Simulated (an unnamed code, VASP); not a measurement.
# One calculation of TaN, two programs

```xyz
2
Lattice="2.9240 0.0000 0.0000 -1.4620 2.5322 0.0000 0.0000 0.0000 2.8707" Properties=species:S:1:pos:R:3 pbc="T T T"
Ta    0.0000    1.6882    1.4354
N     0.0000    0.0000   -0.0250
```

Change from the starting cell: all N atoms moved +0.025 Å, as atom 2 towards its neighbour atom 2 (N) at 2.871 Å.

Alike in both runs: task single point; functional PBEsol; k mesh 24 × 24 × 20; occupations gaussian, width 0.15 eV; no spin polarisation.

```csv
,VASP,unnamed code
version,VASP 6.6.1,unnamed code
potentials or method,"VASP PAW PBE potentials, release 64 (Ta_pv, N)","scalar-relativistic, plane waves, PAW"
plane-wave cutoff (eV),520,420
valence electrons in the cell,16,18
```

|  | VASP | unnamed code | unnamed code less VASP |
| --- | --- | --- | --- |
| gap on the k mesh at the Fermi level (eV) | none | none | - |
| pressure (GPa) | 1.0 | 0.1 | -0.85 |
| traceless stress, the component that is largest in VASP (GPa) | 0.17 | 0.03 | -0.137 |
| rms of the force components (eV/Å) | 0.214 | 0.213 | -0.0015 |

VASP's potentials were made for PBE, not for PBEsol. Atom by atom the forces differ by 0.002 eV/Å (rms over components). A gap of «none» marks a metal or a gap that the smearing closes. VASP's potentials hold 16 valence electrons a cell and the unnamed code's 18, so a difference there can come from the potentials and not from the codes.

Neither program's run includes spin-orbit coupling.

How long it took:

|  | VASP | unnamed code |
| --- | --- | --- |
| wall time | not given | 12 s |
| run on | 1 core | 1 thread |
| processor | Intel Xeon Platinum 8259CL (Skylake/Cascade Lake) | Intel Xeon 6975P-C (Granite Rapids) |
| launch command | `mpirun -np 1 vasp_std > vasp.out` | `dft run input.yaml --threads 1 --pin off --max-ram 2560MiB --backend cpu --events-out ev --progress --plain --runs-dir out` |

Each run was timed once on a host shared with other jobs, which can slow it. A run may also have computed things that aren't shown. The unnamed code was a development build. These times show the scale of the cost.
